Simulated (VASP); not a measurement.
ZrO2: single point with PBE

The system is ZrO2.

```
Zr O
1.0
    -1.93483    2.01545    5.75757
     1.93483   -2.01545    5.75757
     1.93483    2.01545   -5.75757
Zr O
2 4
Direct
  0.00000 0.00000 0.00000
  0.75000 0.25000 0.50000
  0.79882 0.79882 0.00000
  0.20118 0.20118 0.00000
  0.95118 0.45118 0.50000
  0.54882 0.04882 0.50000
```

This cell differs from its parent crystal: normal strain along x -0.0400, normal strain along z +0.0700.

* Program: VASP 6.6.1
* Task: single point
* Functional: PBE
* Potentials or basis: VASP PAW PBE potentials, release 64 (Zr_sv, O)
* Cutoff: 600 eV
* k mesh: 8 × 8 × 8
* Occupations: gaussian, width 0.05 eV
* Spin: no spin polarisation

```
Pressure               : -2.8 GPa
Largest force          : 1.063 eV/Å
Band gap on the k mesh : 4.03 eV (least direct gap 4.11 eV)
```

Forces on the atoms (eV/Å):
```
Zr   0.000  0.000  1.063
Zr   0.000  0.000 -1.063
O    0.000  0.000  1.012
O    0.000  0.000 -0.617
O    0.000  0.000 -1.012
O    0.000  0.000  0.617
```

Stress tensor (GPa, compression positive):
```
  9.61   0.00   0.00
  0.00  -6.18   0.00
  0.00   0.00 -11.74
```

Levels at points of the mesh, in eV from the valence-band top:
| k point | band 21 | band 22 | band 23 | band 24 | band 25 | band 26 | band 27 | band 28 |
| --- | --- | --- | --- | --- | --- | --- | --- | --- |
| (0.00, 0.00, 0.00) | -0.55 | -0.53 | -0.47 | -0.08 | 4.03 | 4.73 | 5.23 | 6.16 |
| (0.50, 0.00, 0.00) | -1.10 | -0.74 | -0.74 | -0.72 | 4.96 | 5.42 | 5.44 | 5.91 |
| (0.00, 0.50, 0.00) | -1.30 | -0.63 | -0.47 | -0.44 | 5.03 | 5.47 | 5.47 | 5.81 |
| (0.50, 0.50, 0.00) | -1.35 | -1.35 | -0.09 | -0.09 | 4.80 | 4.80 | 5.13 | 5.13 |
| (0.50, 0.50, 0.50) | -0.87 | -0.70 | -0.33 | -0.03 | 4.35 | 4.37 | 6.19 | 6.37 |

Wall time 18 min on 1 thread of Oxide Virtual Turin-like Processor, with other jobs on the host, peak memory 0.53 GiB.

Caveat: the cell differs from its parent crystal (normal strain along x -0.0400, normal strain along z +0.0700); the stress differs along the axes, from -12 to 10 GPa; forces of over 1 eV/Å act on the atoms, so gaps and moduli don't describe the material at rest. A k mesh can miss the band edges.
